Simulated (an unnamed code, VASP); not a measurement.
# One calculation of Cs3V, two programs

Contents of INCAR:

```
ALGO = Normal ; EDIFF = 1E-7
EDIFFG = -0.04 ; ENCUT = 600
GGA = PE ; IBRION = 2
ISIF = 3 ; ISMEAR = 0
ISPIN = 2 ; LASPH = True
LCHARG = False ; LMAXMIX = 4
LORBIT = 11 ; LREAL = False
LWAVE = False ; MAGMOM = 0.13 0.13 0.13 4.2
NELM = 150 ; NSW = 90
PREC = Accurate ; SIGMA = 0.1
```

Contents of KPOINTS:

```
k-points
0
Gamma
  4 4 4
```

POSCAR

```
Cs3V
1.0
    5.2643320728      0.0000000000      0.0000000000
    0.0000000000      5.2643320728      0.0000000000
    0.0000000000      0.0000000000      5.2643320728
Cs V
3 1
Direct
    0.0000000000      0.5000000000      0.5000000000
    0.5000000000      0.0000000000      0.5000000000
    0.5000000000      0.5000000000      0.0000000000
    0.0000000000      0.0000000000      0.0000000000
```

Input for the unnamed code:

```yaml
crystal:
  lattice:
    - [5.2643320728, 0.0, 0.0]
    - [0.0, 5.2643320728, 0.0]
    - [0.0, 0.0, 5.2643320728]
  atoms:
    - { symbol: Cs, position: [0.0, 0.5, 0.5], spin: 0.13 }
    - { symbol: Cs, position: [0.5, 0.0, 0.5], spin: 0.13 }
    - { symbol: Cs, position: [0.5, 0.5, 0.0], spin: 0.13 }
    - { symbol: V, position: [0.0, 0.0, 0.0], spin: 4.2 }
basis:
  ecutwfc: 420
kpoints:
  mp_grid: { grid: [4, 4, 4] }
hamiltonian:
  xc: pbe
scf:
  occupations: { method: gaussian, width: 0.1 }
  lower_state_search: "off"
output:
  forces: true
  stress: true
  eigenvalues: true
  populations: true
magnetization:
  spin_polarized: true
relax:
  adjacent_minimum: "off"
  f_tol: 0.04
  max_steps: 70
  cell: { stress_tol: 0.4 }
```

Alike in both runs: task relaxation of cell and atoms; functional PBE; k mesh 4 × 4 × 4; occupations gaussian, width 0.1 eV; collinear spin.

```csv
,VASP,unnamed code
version,VASP 6.6.1,unnamed code
potentials or method,"VASP PAW PBE potentials, release 64 (Cs_sv, V_sv)","scalar-relativistic, plane waves, PAW"
plane-wave cutoff (eV),600,420
valence electrons in the cell,40,40
```

```tsv
	VASP	unnamed code	unnamed code less VASP
gap on the k mesh at the Fermi level, each at its own relaxed structure (eV)	none	none	-
net moment per atom (μB)	1.19	1.19	-0.007
size of the moment on the site where the two differ most (μB)	3.19	3.96	+0.772
relaxed volume (Å³/atom)	66.18	67.41	+1.231
relaxed length of the cell vector where the two differ most in proportion (Å)	6.421	6.460	+0.0396
```

Site moments also hang on the region over which each program counts them. A gap of «none» marks a metal or a gap that the smearing closes.

Neither program's run includes spin-orbit coupling. Noted on VASP's run: the volume moved by over 15 %.

Run times:

|  | unnamed code | VASP |
| --- | --- | --- |
| wall time | 97 s | not given |
| run on | 1 thread | 1 core |
| processor | Intel Xeon Platinum 8488C (Sapphire Rapids) | Intel Xeon 6975P-C (Granite Rapids) |
| launch command | `dft run input.yaml --threads 1 --pin off --max-ram 2560MiB --backend cpu --events-out ev --progress --plain --runs-dir out` | `mpirun -np 1 vasp_std > vasp.out` |

Each time is that of a single run on a host shared with other jobs, which can slow it. The unnamed code's time covers its whole relaxation, of 9 steps. The unnamed code was a development build.
